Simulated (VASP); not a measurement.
# NbW2 (P6/mmm) in VASP: notebook

The runs below take NbW2 through single point, relaxation of cell and atoms, with PBE.

Program: VASP 6.6.1. These are calculated values, not measurements. Logs are shortened: lines on timing, memory, paths and dates and some standing lists are left out, and cuts for length are marked.

### 1 The cell of the first run

The structure is hexagonal, space group P6/mmm (No. 191). The conventional cell has a = 4.778 Å, b = 4.778 Å, c = 2.608 Å, α = 90.00°, β = 90.00°, γ = 120.00°. Within 3.4 Å of Nb (site symmetry 6/mmm) lie 2 Nb at 2.61 Å and 12 W at 3.05 Å. W (site symmetry -6m2) has 5 W at 2.61 to 2.76 Å and 6 Nb at 3.05 Å within 3.4 Å.

### 2 Single point, PBE

INCAR reads:

```
  PREC = Accurate
  ENCUT = 520
  EDIFF = 1E-6
  ISMEAR = 0
  SIGMA = 0.1
  LREAL = F
  LASPH = T
  NELM = 60
  ALGO = Fast
  ISIF = 2
  LWAVE = F
  LCHARG = F
  GGA = PE
  NBANDS = 28
```

KPOINTS reads:

```
Automatic mesh
0
Gamma
  12 12 18
```

POSCAR reads:

```
NbW2
1.0
    4.7783543888      0.0000000000      0.0000000000
   -2.3891771944      4.1381762890      0.0000000000
    0.0000000000      0.0000000000      2.6080833135
Nb W
1 2
Direct
    0.0000000000      0.0000000000      0.0000000000
    0.3333333333      0.6666666667      0.5000000000
    0.6666666667      0.3333333333      0.5000000000
```

Potentials or basis: VASP PAW PBE potentials, release 64 (Nb_sv, W_sv).

Started as:

```console
cat potpaw_PBE.64/Nb_sv/POTCAR potpaw_PBE.64/W_sv/POTCAR > POTCAR
mpirun -np 1 vasp_std > vasp.out
```

OUTCAR:

```text
PREC = Accurate
   ENCUT = 520
   EDIFF = 1E-6
   ISMEAR = 0
   LREAL = F
   LASPH = T
   NELM = 60
   ISIF = 2
   GGA = PE

 ion  position               nearest neighbor table
   1  0.000  0.000  0.000-   2 3.05   3 3.05   2 3.05   3 3.05   3 3.05   3 3.05   2 3.05   2 3.05
                             3 3.05   3 3.05   2 3.05   2 3.05
   2  0.333  0.667  0.500-   3 2.76   3 2.76   3 2.76   1 3.05   1 3.05   1 3.05   1 3.05   1 3.05
                             1 3.05
   3  0.667  0.333  0.500-   2 2.76   2 2.76   2 2.76   1 3.05   1 3.05   1 3.05   1 3.05   1 3.05
                             1 3.05

  LATTYP: Found a hexagonal cell.
 ALAT       =     4.7783543888
 C/A-ratio  =     0.5458120309

  Lattice vectors:

 A1 = (   4.7783543888,   0.0000000000,   0.0000000000)
 A2 = (  -2.3891771944,   4.1381762890,   0.0000000000)
 A3 = (   0.0000000000,   0.0000000000,   2.6080833135)

Analysis of symmetry for initial positions (statically):
=====================================================================
 Subroutine PRICEL returns:
 Original cell was already a primitive cell.

 Routine SETGRP: Setting up the symmetry group for a
 hexagonal supercell.

 Subroutine GETGRP returns: Found 24 space group operations
 (whereof 24 operations were pure point group operations)
 out of a pool of 24 trial point group operations.

The static configuration has the point symmetry D_6h.

Analysis of symmetry for dynamics (positions and initial velocities):
=====================================================================
 Subroutine PRICEL returns:
 Original cell was already a primitive cell.

 Routine SETGRP: Setting up the symmetry group for a
 hexagonal supercell.

 Subroutine GETGRP returns: Found 24 space group operations
 (whereof 24 operations were pure point group operations)
 out of a pool of 24 trial point group operations.

The dynamic configuration has the point symmetry D_6h.

 Subroutine INISYM returns: Found 24 space group operations
 (whereof 24 operations are pure point group operations),
 and found     1 'primitive' translations

----------------------------------------------------------------------------------------

                                     Primitive cell

  volume of cell :      51.5714

  direct lattice vectors                    reciprocal lattice vectors
[... 81 lines left out ...]
   ISTART =      0    job   : 0-new  1-cont  2-samecut
   ICHARG =      2    charge: 1-file 2-atom 10-const
   ISPIN  =      1    spin polarized calculation?
   LNONCOLLINEAR =      F non collinear calculations
   LSORBIT =      F    spin-orbit coupling
   LASPH  =      T    aspherical Exc in radial PAW
   ENCUT  =  520.0 eV  38.22 Ry    6.18 a.u.   8.88  8.88  4.85*2*pi/ulx,y,z
   NELM   =     60;   NELMIN=  2; NELMDL= -5     # of ELM steps
   EDIFF  = 0.1E-05   stopping-criterion for ELM
   LREAL  =      F    real-space projection
   EDIFFG = 0.1E-04   stopping-criterion for IOM
   NSW    =      0    number of steps for IOM
   IBRION =     -1    ionic relax: 0-MD 1-quasi-New 2-CG
   NFREE  =      0    steps in history (QN), initial steepest desc. (CG)
   ISIF   =      2    stress and relaxation
   ISYM   =      2    0-nonsym 1-usesym 2-fastsym
   POTIM  = 0.5000    time-step for ionic-motion
   TEBEG  =    0.0;   TEEND  =   0.0 temperature during run
   PSTRESS=    0.0 pullay stress
   NELECT =      41.0000    total number of electrons
   NUPDOWN=      -1.0000    fix difference up-down
   EMIN   =  10.00;   EMAX   =-10.00  energy-range for DOS
   EFERMI =   0.00;   METHOD = LEGACY
   ISMEAR =     0;   SIGMA  =   0.10  broadening in eV -4-tet -1-fermi 0-gaus
   EFERMI_NEDOS =   21; number of points for ismear=-14 and -15
   IALGO  =     68    algorithm
   IMIX   =      4    mixing-type and parameters
     AMIX     =   0.40;   BMIX     =  1.00
     AMIX_MAG =   1.60;   BMIX_MAG =  1.00
  volume/ion in A,a.u.               =      17.19       116.01
  Fermi-wavevector in a.u.,A,eV,Ry     =   1.516584  2.865928 31.293774  2.300028
  Thomas-Fermi vector in A             =   2.625954
   LORBIT       =      0    0 simple, 1 ext, 2 COOP (PROOUT), +10 PAW based schemes
   GGA     = PE    functional components
   LHFCALC =     F    Hartree Fock is set to
   AEXX    =    0.0000 exact exchange contribution
   IVDW    =     0    specifies the selected vdW correction
   LEPSILON=     F    determine dielectric tensor
   LRPA    =     F    only Hartree local field effects (RPA)
 non-spin polarized calculation
 RMM-DIIS sequential band-by-band and
 Gauss-broadening in eV      SIGMA  =   0.10
  energy-cutoff  :      520.00
  volume of cell :       51.57
 maximum number of plane-waves:      1426
 NGX is ok and might be reduce to    36

 number of electron      41.0000001 magnetization

 Free energy of the ion-electron system (eV)
  ---------------------------------------------------
  ext. energy  EPLUGINS =         0.00000000
  ---------------------------------------------------
  free energy    TOTEN  =       -34.92825480 eV

  energy without entropy =      -34.91362906  energy(sigma->0) =      -34.92094193

 E-fermi :  10.7999     XC(G=0): -13.0113

 val. band max:       10.7991100076   @ k =   0.5000   0.0000   0.3333
 cond. band min:      10.8018331906   @ k =   0.0833   0.0000   0.2778
 fundamental gap:      0.0027231830
 Fermi energy:        10.7999162093

 k-point     1 :       0.0000    0.0000    0.0000
  band No.  band energies     occupation
      1     -63.0411      2.00000
      2     -62.9593      2.00000
      3     -43.9763      2.00000
      4     -27.5172      2.00000
      5     -27.5172      2.00000
      6     -26.9681      2.00000
[... 733 lines left out ...]
     27      14.8394      0.00000
     28      15.6507      0.00000

 [... further k-points ...]
[... 5 lines left out ...]
  --------------------------------------------------------------------------------------
  -------------------------------------------------------------------------------------
  Total        0.0084805      0.0084805      0.1377192      0.0000000      0.0000000      0.0000000
  in kB        0.2634650      0.2634650      4.2785463      0.0000000      0.0000000      0.0000000
  external PRESSURE =       1.6018254 kB  Pullay stress =       0.0000000 kB

 VOLUME and BASIS-vectors are now :
 -----------------------------------------------------------------------------
  energy-cutoff  :      520.00
  volume of cell :       51.57
      direct lattice vectors                 reciprocal lattice vectors
     4.778354389  0.000000000  0.000000000     0.209277069  0.120826172  0.000000000
    -2.389177194  4.138176289  0.000000000     0.000000000  0.241652344  0.000000000
     0.000000000  0.000000000  2.608083313     0.000000000  0.000000000  0.383423334

 POSITION                                       TOTAL-FORCE (eV/Angst)
 -----------------------------------------------------------------------------------
      0.00000      0.00000      0.00000         0.000000      0.000000      0.000000
     -0.00000      2.75878      1.30404         0.000000      0.000000      0.000000
      2.38918      1.37939      1.30404        -0.000000     -0.000000      0.000000
 -----------------------------------------------------------------------------------
    total drift:                                0.000000      0.000000     -0.000000

  FREE ENERGIE OF THE ION-ELECTRON SYSTEM (eV)
  ---------------------------------------------------
  free  energy   TOTEN  =       -34.9282548041 eV

  energy  without entropy=      -34.9136290615  energy(sigma->0) =      -34.92094193
```

OSZICAR:

```text
N       E                     dE             d eps       ncg     rms          rms(c)
DAV:   1     0.508237828601E+03    0.50824E+03   -0.23686E+04 10640   0.164E+03
DAV:   2    -0.893627858234E+01   -0.51717E+03   -0.50742E+03 11348   0.575E+02
DAV:   3    -0.349047779693E+02   -0.25968E+02   -0.24421E+02 15268   0.119E+02
[... 15 lines left out ...]
RMM:  19    -0.349282491113E+02   -0.32582E-05   -0.28546E-05 14009   0.275E-02    0.140E-02
RMM:  20    -0.349282511133E+02   -0.20020E-05   -0.17341E-05 13167   0.234E-02    0.128E-02
RMM:  21    -0.349282525979E+02   -0.14846E-05   -0.12347E-05 12537   0.203E-02    0.112E-02
RMM:  22    -0.349282538299E+02   -0.12320E-05   -0.85537E-06 12136   0.190E-02    0.780E-03
RMM:  23    -0.349282548041E+02   -0.97425E-06   -0.66941E-06 11497   0.178E-02
   1 F= -.34928255E+02 E0= -.34920942E+02  d E =-.146257E-01
```

stdout:

```text
POSCAR found type information on POSCAR NbW
 POSCAR found :  2 types and       3 ions
 scaLAPACK will be used
 LDA part: xc-table for (Slater+PW92), standard interpolation
 POSCAR, INCAR and KPOINTS ok, starting setup
 FFT: planning ... GRIDC
 FFT: planning ... GRID_SOFT
 FFT: planning ... GRID
 WAVECAR not read
 entering main loop
WARNING in EDDRMM: call to ZHEGV failed, returncode =   6  3     18
WARNING in EDDRMM: call to ZHEGV failed, returncode =   8  4     21
WARNING in EDDRMM: call to ZHEGV failed, returncode =   6  3     15
WARNING in EDDRMM: call to ZHEGV failed, returncode =   6  3     25
WARNING in EDDRMM: call to ZHEGV failed, returncode =   8  4     14
WARNING in EDDRMM: call to ZHEGV failed, returncode =   6  3     13
WARNING in EDDRMM: call to ZHEGV failed, returncode =   6  3     14
WARNING in EDDRMM: call to ZHEGV failed, returncode =   6  3     24
WARNING in EDDRMM: call to ZHEGV failed, returncode =   8  4     20
WARNING in EDDRMM: call to ZHEGV failed, returncode =   8  4     14
WARNING in EDDRMM: call to ZHEGV failed, returncode =   6  3     21
WARNING in EDDRMM: call to ZHEGV failed, returncode =   8  4     14
WARNING in EDDRMM: call to ZHEGV failed, returncode =   6  3     21
WARNING in EDDRMM: call to ZHEGV failed, returncode =   8  4     16
WARNING in EDDRMM: call to ZHEGV failed, returncode =   6  3     19
WARNING in EDDRMM: call to ZHEGV failed, returncode =   8  4     14
WARNING in EDDRMM: call to ZHEGV failed, returncode =   6  3     18
WARNING in EDDRMM: call to ZHEGV failed, returncode =   6  3     17
```

It took 5.4 min on 1 thread of AMD EPYC 9R45 (Zen 5), shared host; peak memory 0.33 GiB.

Results:

```
Free energy            : -34.9283 eV
Pressure               : 0.2 GPa
Band gap on the k mesh : zero (an odd number of electrons rules out a gap without spin polarisation)
```

Stress tensor (GPa, compression positive):
```
0.03 0.00 0.00
0.00 0.03 0.00
0.00 0.00 0.43
```

Caveat: spin-orbit coupling is left out, which moves the levels of the heavy elements.

### 3 Single point, PBE

INCAR reads:

```
PREC = Accurate
ENCUT = 500
EDIFF = 1E-6
ISMEAR = 0
SIGMA = 0.1
LREAL = False
LASPH = True
NELM = 120
ALGO = Normal
ISIF = 2
LWAVE = False
LCHARG = False
GGA = PE
NBANDS = 28
GGA_COMPAT = False
```

KPOINTS reads:

```
Automatic mesh
0
Gamma
  6 6 6
```

POSCAR reads:

```
NbW2
1.0
    4.8033919858      0.0000000000      0.0000000000
   -2.4016959929      4.1598594840      0.0000000000
    0.0000000000      0.0000000000      2.5859111105
Nb W
1 2
Direct
    0.0000000000      0.0000000000      0.0000000000
    0.3333333333      0.6666666667      0.5000000000
    0.6666666667      0.3333333333      0.5000000000
```

Potentials or basis: VASP PAW PBE potentials, release 64 (Nb_sv, W_sv).

Started as:

```console
cat potpaw_PBE.64/Nb_sv/POTCAR potpaw_PBE.64/W_sv/POTCAR > POTCAR
mpirun -np 1 vasp_std > vasp.out
```

OUTCAR:

```text
PREC = Accurate
   ENCUT = 500
   EDIFF = 1E-6
   ISMEAR = 0
   LREAL = False
   LASPH = True
   NELM = 120
   ISIF = 2
   GGA = PE

 ion  position               nearest neighbor table
   1  0.000  0.000  0.000-   2 3.06   3 3.06   2 3.06   3 3.06   2 3.06   2 3.06   3 3.06   3 3.06
                             3 3.06   3 3.06   2 3.06   2 3.06
   2  0.333  0.667  0.500-   3 2.77   3 2.77   3 2.77   1 3.06   1 3.06   1 3.06   1 3.06   1 3.06
                             1 3.06
   3  0.667  0.333  0.500-   2 2.77   2 2.77   2 2.77   1 3.06   1 3.06   1 3.06   1 3.06   1 3.06
                             1 3.06

  LATTYP: Found a hexagonal cell.
 ALAT       =     4.8033919858
 C/A-ratio  =     0.5383510482

  Lattice vectors:

 A1 = (   4.8033919858,   0.0000000000,   0.0000000000)
 A2 = (  -2.4016959929,   4.1598594840,   0.0000000000)
 A3 = (   0.0000000000,   0.0000000000,   2.5859111105)

Analysis of symmetry for initial positions (statically):
=====================================================================
 Subroutine PRICEL returns:
 Original cell was already a primitive cell.

 Routine SETGRP: Setting up the symmetry group for a
 hexagonal supercell.

 Subroutine GETGRP returns: Found 24 space group operations
 (whereof 24 operations were pure point group operations)
 out of a pool of 24 trial point group operations.

The static configuration has the point symmetry D_6h.

Analysis of symmetry for dynamics (positions and initial velocities):
=====================================================================
 Subroutine PRICEL returns:
 Original cell was already a primitive cell.

 Routine SETGRP: Setting up the symmetry group for a
 hexagonal supercell.

 Subroutine GETGRP returns: Found 24 space group operations
 (whereof 24 operations were pure point group operations)
 out of a pool of 24 trial point group operations.

[... 112 lines left out ...]
   PSTRESS=    0.0 pullay stress
   NELECT =      41.0000    total number of electrons
   NUPDOWN=      -1.0000    fix difference up-down
   EMIN   =  10.00;   EMAX   =-10.00  energy-range for DOS
   EFERMI =   0.00;   METHOD = LEGACY
   ISMEAR =     0;   SIGMA  =   0.10  broadening in eV -4-tet -1-fermi 0-gaus
   EFERMI_NEDOS =   21; number of points for ismear=-14 and -15
   IALGO  =     38    algorithm
   IMIX   =      4    mixing-type and parameters
     AMIX     =   0.40;   BMIX     =  1.00
     AMIX_MAG =   1.60;   BMIX_MAG =  1.00
  volume/ion in A,a.u.               =      17.22       116.23
  Fermi-wavevector in a.u.,A,eV,Ry     =   1.515617  2.864100 31.253857  2.297094
  Thomas-Fermi vector in A             =   2.625116
   LORBIT       =      0    0 simple, 1 ext, 2 COOP (PROOUT), +10 PAW based schemes
   GGA     = PE    functional components
   LHFCALC =     F    Hartree Fock is set to
   AEXX    =    0.0000 exact exchange contribution
   IVDW    =     0    specifies the selected vdW correction
   LEPSILON=     F    determine dielectric tensor
   LRPA    =     F    only Hartree local field effects (RPA)
 non-spin polarized calculation
 Gauss-broadening in eV      SIGMA  =   0.10
  energy-cutoff  :      500.00
  volume of cell :       51.67
 maximum number of plane-waves:      1342
 NGX is ok and might be reduce to    36

 number of electron      41.0000005 magnetization

 Free energy of the ion-electron system (eV)
  ---------------------------------------------------
  ext. energy  EPLUGINS =         0.00000000
  ---------------------------------------------------
  free energy    TOTEN  =       -35.00334930 eV

  energy without entropy =      -34.98355505  energy(sigma->0) =      -34.99345217

 E-fermi :  10.7220     XC(G=0): -12.9966

 val. band max:       10.7110358057   @ k =   0.3333  -0.0000   0.3333
 cond. band min:      10.7450420070   @ k =   0.5000  -0.0000   0.3333
 fundamental gap:      0.0340062013
 Fermi energy:        10.7219765957

 k-point     1 :       0.0000    0.0000    0.0000
  band No.  band energies     occupation
      1     -63.1132      2.00000
      2     -63.0365      2.00000
      3     -43.9159      2.00000
      4     -27.5838      2.00000
      5     -27.5838      2.00000
      6     -27.0591      2.00000
[... 733 lines left out ...]
     27      16.1518      0.00000
     28      16.4661      0.00000

 [... further k-points ...]
[... 5 lines left out ...]
  --------------------------------------------------------------------------------------
  -------------------------------------------------------------------------------------
  Total       -0.0764643     -0.0764643      0.2420010      0.0000000      0.0000000      0.0000000
  in kB       -2.3709862     -2.3709862      7.5039071      0.0000000      0.0000000      0.0000000
  external PRESSURE =       0.9206449 kB  Pullay stress =       0.0000000 kB

 VOLUME and BASIS-vectors are now :
 -----------------------------------------------------------------------------
  energy-cutoff  :      500.00
  volume of cell :       51.67
      direct lattice vectors                 reciprocal lattice vectors
     4.803391986  0.000000000  0.000000000     0.208186216  0.120196368  0.000000000
    -2.401695993  4.159859484  0.000000000     0.000000000  0.240392735  0.000000000
     0.000000000  0.000000000  2.585911111     0.000000000  0.000000000  0.386710895

 POSITION                                       TOTAL-FORCE (eV/Angst)
 -----------------------------------------------------------------------------------
      0.00000      0.00000      0.00000        -0.000000      0.000000     -0.000000
     -0.00000      2.77324      1.29296         0.000000      0.000000      0.000000
      2.40170      1.38662      1.29296        -0.000000      0.000000     -0.000000
 -----------------------------------------------------------------------------------
    total drift:                                0.000000      0.000000     -0.000000

  FREE ENERGIE OF THE ION-ELECTRON SYSTEM (eV)
  ---------------------------------------------------
  free  energy   TOTEN  =       -35.0033492999 eV

  energy  without entropy=      -34.9835550459  energy(sigma->0) =      -34.99345217
```

stdout:

```text
POSCAR found type information on POSCAR NbW
 POSCAR found :  2 types and       3 ions
 scaLAPACK will be used
 LDA part: xc-table for (Slater+PW92), standard interpolation
 POSCAR, INCAR and KPOINTS ok, starting setup
 FFT: planning ... GRIDC
 FFT: planning ... GRID_SOFT
 FFT: planning ... GRID
 WAVECAR not read
 entering main loop
```

It took 34 s on 1 thread of Intel Xeon 8481C, shared host; peak memory 0.19 GiB.

Results:

```yaml
Free_energy: -35.0033 eV
Pressure: 0.1 GPa
Band_gap_on_the_k_mesh: zero (an odd number of electrons rules out a gap without spin polarisation)
```

Levels at points of the mesh, in eV from the Fermi level:
| k point | band 18 | band 19 | band 20 | band 21 | band 22 | band 23 | band 24 | band 25 |
| --- | --- | --- | --- | --- | --- | --- | --- | --- |
| (0.00, 0.00, 0.00) | -2.03 | -2.03 | -1.65 | -0.04 | -0.04 | 2.55 | 2.55 | 3.00 |
| (0.50, 0.00, 0.00) | -2.54 | -1.68 | -1.64 | 0.57 | 1.75 | 2.72 | 2.80 | 2.86 |
| (0.00, 0.00, 0.50) | -1.43 | -1.03 | -1.03 | 0.31 | 0.31 | 3.55 | 3.55 | 3.91 |
| (0.50, 0.00, 0.50) | -1.90 | -1.40 | 0.08 | 0.58 | 0.74 | 1.47 | 2.47 | 3.35 |

Caveat: the k points lie up to 0.40 Å⁻¹ apart, too coarse for converged energies and pressures of a metal; spin-orbit coupling is left out, which moves the levels of the heavy elements.

(Part 1 of 2 ends here.)

The gap in the log of VASP goes by the Fermi energy; the results here count the filled bands.